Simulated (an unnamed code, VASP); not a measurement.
**FeBrF in VASP and in the unnamed code**

```
CELL_PARAMETERS angstrom
3.27855 0.00000 0.00000
-1.63928 2.83931 0.00000
0.00000 0.00000 29.25952
ATOMIC_POSITIONS crystal
Fe 0.33333 0.66667 0.30881
F 0.66667 0.33333 0.35131
Br 0.66667 0.33333 0.26266
```

Alike in both runs: task single point; functional PBE; k mesh 12 × 12 × 1; no spin polarisation.

|  | VASP | unnamed code |
| --- | --- | --- |
| version | VASP 6.6.1 | unnamed code |
| potentials or method | VASP PAW PBE potentials, release 64 (Fe, F, Br) | plane waves, PAW |
| plane-wave cutoff (eV) | 520 | 420 |
| occupations | gaussian, width 0.01 eV | fixed |
| valence electrons in the cell | 22 | 30 |

```tsv
	VASP	unnamed code	unnamed code less VASP
gap on the k mesh at the Fermi level (eV)	0.22	0.22	+0.008
rms of the force components (eV/Å)	0.222	0.260	+0.0379
```

Atom by atom the forces differ by 0.038 eV/Å (rms over components). VASP's potentials hold 22 valence electrons a cell and the unnamed code's 30, so a difference there can come from the potentials and not from the codes.

Cost of the runs:

- unnamed code: 7.8 s of wall time on 2 threads of an Arm Neoverse V1, started by `dft run input.yaml --threads 2 --pin off --max-ram 2764MiB --backend cpu --events-out ev --progress --plain --runs-dir out`.

Each run was timed once on a shared host, so it is rough. A run may also have computed things that aren't shown. The unnamed code was a development build. These times show the scale of the cost.
